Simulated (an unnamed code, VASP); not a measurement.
## Two plane-wave programs on Si4O7

```xyz
11
Lattice="0.0000 4.1549 -2.6614 0.0000 -4.1549 -2.6614 -4.1549 0.0000 2.6614" Properties=species:S:1:pos:R:3 pbc="T T T"
Si   -2.0774   -2.0774   -1.3307
Si   -2.0774    2.0774   -1.3307
Si   -4.1549    0.0000    2.6614
Si   -4.1549    0.0000    0.0000
O    -1.2696    2.8853   -2.6614
O    -3.3470   -0.8079   -1.3307
O    -3.3470   -0.8079    1.3307
O    -2.8853   -2.8853    0.0000
O    -2.4182    1.2064    0.0000
O    -0.8079    0.8079   -3.9922
O    -0.8079    0.8079   -1.3307
```

Change from the starting cell: O vacancy; atom 9 moved 0.125 of the way to it and -0.375 Å across, host rigid.

Alike in both runs: task single point; functional LDA; k mesh 6 × 6 × 6; occupations gaussian, width 0.05 eV; no spin polarisation.

```csv
,VASP,unnamed code
version,VASP 6.6.1,unnamed code
potentials or method,"VASP PAW LDA potentials, release 64 (Si, O), cutoff 520 eV","scalar-relativistic, plane waves, PAW"
valence electrons in the cell,58,58
```

|  | VASP | unnamed code | unnamed code less VASP |
| --- | --- | --- | --- |
| gap on the k mesh at the Fermi level (eV) | 1.66 | 1.66 | +0.001 |
| least direct gap on the mesh (eV) | 2.11 | 2.11 | +0.004 |
| pressure (GPa) | 5.8 | 4.8 | -0.98 |
| traceless stress, the component that is largest in VASP (GPa) | 4.10 | 3.36 | -0.748 |
| rms of the force components (eV/Å) | 1.718 | 1.703 | -0.0156 |

LDA's correlation is that of Perdew and Zunger in VASP and of Perdew and Wang (1992) in the unnamed code. Atom by atom the forces differ by 0.027 eV/Å (rms over components).

How long it took:

|  | VASP | unnamed code |
| --- | --- | --- |
| wall time | not given | 10 s |
| run on | 1 core | 4 threads |
| processor | Intel Xeon 6975P-C | Arm Neoverse V1 |
| launch command | `mpirun -np 1 vasp_std > vasp.out` | `dft run input.yaml --threads 4 --pin off --max-ram 8192MiB --backend cpu --events-out ev --progress --plain --runs-dir out` |

Each time is that of a single run on a shared host, so it is rough. A time includes anything else that the run computed. The unnamed code was a development build.
